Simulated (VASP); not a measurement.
A run of VASP 6.6.1:

The input INCAR:

```
SYSTEM = Rh12O
PREC = Accurate
ENCUT = 520
EDIFF = 1E-6
ISMEAR = 0
SIGMA = 0.1
LREAL = .False.
LASPH = .True.
NELM = 80
ALGO = Normal
ISIF = 2
LWAVE = .False.
LCHARG = .True.
LDIPOL = .True.
IDIPOL = 3
DIPOL = 0.5 0.5 0.317
GGA = PE
LVHAR = .True.
LVACPOTAV = .True.
NBANDS = 105
KPAR = 2
```

KPOINTS

```
regular mesh
0
Gamma
  5 5 1
  0 0 0
```

POSCAR

```
Rh12O
1.0
    5.4165863251      0.0000000000      0.0000000000
    0.0000000000      5.4165863251      0.0000000000
    0.0000000000      0.0000000000     19.1737394690
Rh O
12 1
Direct
    0.2500000000      0.2500000000      0.2086186686
    0.2500000000      0.7500000000      0.2086186686
    0.7500000000      0.2500000000      0.2086186686
    0.7500000000      0.7500000000      0.2086186686
    0.0000000000      0.0000000000      0.3044995961
    0.0000000000      0.5000000000      0.3044995961
    0.5000000000      0.0000000000      0.3044995961
    0.5000000000      0.5000000000      0.3044995961
    0.2500000000      0.2500000000      0.4002213278
    0.2500000000      0.7500000000      0.4002213278
    0.7500000000      0.2500000000      0.4002213278
    0.7500000000      0.7500000000      0.4002213278
    0.4166666667      0.4166666667      0.4686706045
```

Potentials or basis: VASP PAW PBE potentials, release 64 (Rh_pv, O).

Run with:

```bash
$ cat potpaw_PBE.64/Rh_pv/POTCAR potpaw_PBE.64/O/POTCAR > POTCAR
$ mpirun -np 2 vasp_std > vasp.out
```

Hardware: 2 MPI ranks on Intel(R) Xeon(R) Platinum 8488C (Sapphire Rapids) (shared host).

Question: Estimate the wall time of this run.

Answer: Run time: 9.9 min on 2 MPI ranks on Intel(R) Xeon(R) Platinum 8488C (Sapphire Rapids) (shared host), peak memory 0.71 GiB a rank. Counts: scf iterations 33, k points 9.
